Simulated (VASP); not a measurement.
Input of a VASP 6.6.1 run:

File INCAR:

```
SYSTEM = N
ALGO     = Normal         ! electronic algorithm
EDIFF    = 1E-6           ! SCF threshold, eV
EDIFFG   = -0.01          ! ionic threshold
ENCUT    = 520            ! plane-wave cutoff, eV
GGA      = PE             ! functional
IBRION   = 2              ! ionic algorithm
ISIF     = 2              ! what is computed and relaxed
ISMEAR   = 0              ! smearing method
ISYM     = 0            
LASPH    = .True.         ! aspherical terms in the spheres
LCHARG   = .False.        ! write CHGCAR
LREAL    = .False.        ! projectors in reciprocal space
LWAVE    = .False.        ! write WAVECAR
NELM     = 80             ! most SCF steps
NSW      = 100            ! ionic steps
PREC     = Accurate       ! precision mode
SIGMA    = 0.005          ! smearing width, eV
```

File KPOINTS:

```
k-points
0
Gamma
  1 1 1
  0 0 0
```

Contents of POSCAR:

```
N
1.0
   15.0000000000      0.0000000000      0.0000000000
    0.0000000000     15.5000000000      0.0000000000
    0.0000000000      0.0000000000     16.0000000000
N
2
Direct
    0.5017982093      0.4990469909      0.4667333543
    0.4982017907      0.5009530091      0.5332666457
```

Potentials or basis: VASP PAW PBE potentials, release 64 (N).

Run with:

```console
$ cat potpaw_PBE.64/N/POTCAR > POTCAR
$ mpirun -np 1 vasp_gam > vasp.out
```

Problem. What does it give for the gap between the frontier levels?

Solution. 8.07 eV.

Final structure:
```
CELL_PARAMETERS angstrom
15.00000 0.00000 0.00000
0.00000 15.50000 0.00000
0.00000 0.00000 16.00000
ATOMIC_POSITIONS crystal
N 0.50188 0.49901 0.46527
N 0.49812 0.50099 0.53473
```

Caveat: the standard files for N, O and F lose accuracy on very short bonds.

Cost: the PBE relaxation behind this (2 atoms in its input) needed 19 min of wall time on one MPI rank of AMD EPYC 7R13 (Zen 3). The host was shared with other jobs, which can slow a run.
